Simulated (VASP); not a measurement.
Input of a VASP 6.6.1 run:

Contents of INCAR:

```
ALGO = Normal
EDIFF = 1E-6
ENCUT = 400
GGA = PS
GGA_COMPAT = F
ISIF = 2
ISMEAR = 0
LASPH = T
LCHARG = F
LREAL = F
LWAVE = F
NBANDS = 8
NELM = 120
NELMDL = -8
PREC = Accurate
SIGMA = 0.01
```

KPOINTS

```
k-points
0
Gamma
  1 1 1
```

File POSCAR:

```
H
1.0
    8.0000000000      0.0000000000      0.0000000000
    0.0000000000      8.0000000000      0.0000000000
    0.0000000000      0.0000000000      8.0000000000
H
2
Direct
    0.5000000000      0.5000000000      0.4531250000
    0.5000000000      0.5000000000      0.5468750000
```

Potentials or basis: VASP PAW PBE potentials, release 64 (H).

Run with:

```bash
$ cat potpaw_PBE.64/H/POTCAR > POTCAR
$ mpirun -np 1 vasp_gam > vasp.out
```

Problem. What does it give for the gap between the frontier levels?

Solution. 9.88 eV.

Problem. Estimate the largest force.

Solution. 0.313 eV/Å.

Forces on the atoms (eV/Å):
```
H    0.000  0.000 -0.313
H    0.000  0.000  0.313
```

Caveat: the PAW data sets were made with another functional, which shifts forces and pressure a little.

Time and hardware: the PBEsol single point behind this (2 atoms in its input) took 18 s of wall time on one MPI rank of AMD EPYC 7R43 (Zen 3). The host was shared, so the time is rough.
